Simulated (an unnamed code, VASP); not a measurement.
**GdTePd2: VASP beside the unnamed code**

Contents of INCAR:

```
SYSTEM = GdTePd2
PREC = Accurate ; ENCUT = 520
EDIFF = 1E-7 ; ISMEAR = 0
SIGMA = 0.1 ; LREAL = .FALSE.
LASPH = .TRUE. ; NELM = 150
ALGO = Normal ; ISIF = 2
LWAVE = .FALSE. ; LCHARG = .FALSE.
ISPIN = 2 ; MAGMOM = 7 7 0 0 0 0 0 0
LORBIT = 11 ; LMAXMIX = 6
GGA = PE ; NBANDS = 58
```

File KPOINTS:

```
regular mesh
0
G
  6 6 2
  0 0 0
```

The input POSCAR:

```
GdTePd2
1.0
    3.5301881700      0.0000000000      0.0000000000
   -1.7650940900      3.0572326400      0.0000000000
    0.0000000000      0.0000000000     13.7684416000
Gd Te Pd
2 2 4
Direct
    0.3333333300      0.6666666700      0.7500000000
    0.6666666700      0.3333333300      0.2500000000
    0.0000000000      0.0000000000      0.0000000000
    0.0000000000      0.0000000000      0.5000000000
    0.3333333300      0.6666666700      0.4188021100
    0.3333333300      0.6666666700      0.0811978900
    0.6666666700      0.3333333300      0.5811978900
    0.6666666700      0.3333333300      0.9188021100
```

Input for the unnamed code:

```yaml
crystal:
  lattice:
    - [3.53018817, 0.0, 0.0]
    - [-1.76509409, 3.05723264, 0.0]
    - [0.0, 0.0, 13.7684416]
  atoms:
    - { symbol: Gd, position: [0.33333333, 0.66666667, 0.75], spin: 7.0 }
    - { symbol: Gd, position: [0.66666667, 0.33333333, 0.25], spin: 7.0 }
    - { symbol: Te, position: [0.0, 0.0, 0.0] }
    - { symbol: Te, position: [0.0, 0.0, 0.5] }
    - { symbol: Pd, position: [0.33333333, 0.66666667, 0.41880211] }
    - { symbol: Pd, position: [0.33333333, 0.66666667, 0.08119789] }
    - { symbol: Pd, position: [0.66666667, 0.33333333, 0.58119789] }
    - { symbol: Pd, position: [0.66666667, 0.33333333, 0.91880211] }
basis:
  ecutwfc: 420
kpoints:
  mp_grid: { grid: [6, 6, 2] }
hamiltonian:
  xc: pbe
scf:
  occupations: { method: gaussian, width: 0.1 }
  lower_state_search: "off"
output:
  forces: true
  stress: true
  eigenvalues: true
  populations: true
magnetization:
  spin_polarized: true
```

Change from the starting cell: species swapped into the CsErO2 type (P6_3/mmc, No. 194).

Alike in both runs: task single point; functional PBE; k mesh 6 × 6 × 2; occupations gaussian, width 0.1 eV; collinear spin.

|  | VASP | unnamed code |
| --- | --- | --- |
| version | VASP 6.6.1 | unnamed code |
| potentials or method | VASP PAW PBE potentials, release 64 (Gd, Te, Pd) | scalar-relativistic, plane waves, PAW |
| plane-wave cutoff (eV) | 520 | 420 |
| valence electrons in the cell | 88 | 140 |

|  | VASP | unnamed code | unnamed code less VASP |
| --- | --- | --- | --- |
| gap on the k mesh at the Fermi level (eV) | none | none | - |
| rms of the force components (eV/Å) | 2.608 | 2.624 | +0.0160 |
| net moment per atom (μB) | 1.82 | 1.82 | 0.000 |
| size of the moment on the site where the two differ most (μB) | 6.87 | 7.06 | +0.191 |

Site moments also hang on the region over which each program counts them. Atom by atom the forces differ by 0.016 eV/Å (rms over components). A gap of «none» marks a metal or a gap that the smearing closes. With one functional, cell and mesh, what is left measures potentials, basis and numerics. VASP's potentials hold 88 valence electrons a cell and the unnamed code's 140, so a difference there can come from the potentials and not from the codes.

Neither program's run includes spin-orbit coupling.

How long it took:

- unnamed code: 59 s of wall time on 1 thread of an Intel Xeon Platinum 8259CL (Skylake/Cascade Lake), started by `dft run input.yaml --threads 1 --pin off --max-ram 2560MiB --backend cpu --events-out ev --progress --plain --runs-dir out`.

Each time is that of a single run on a host shared with other jobs, which can slow it. A time includes anything else that the run computed. The unnamed code was a development build.
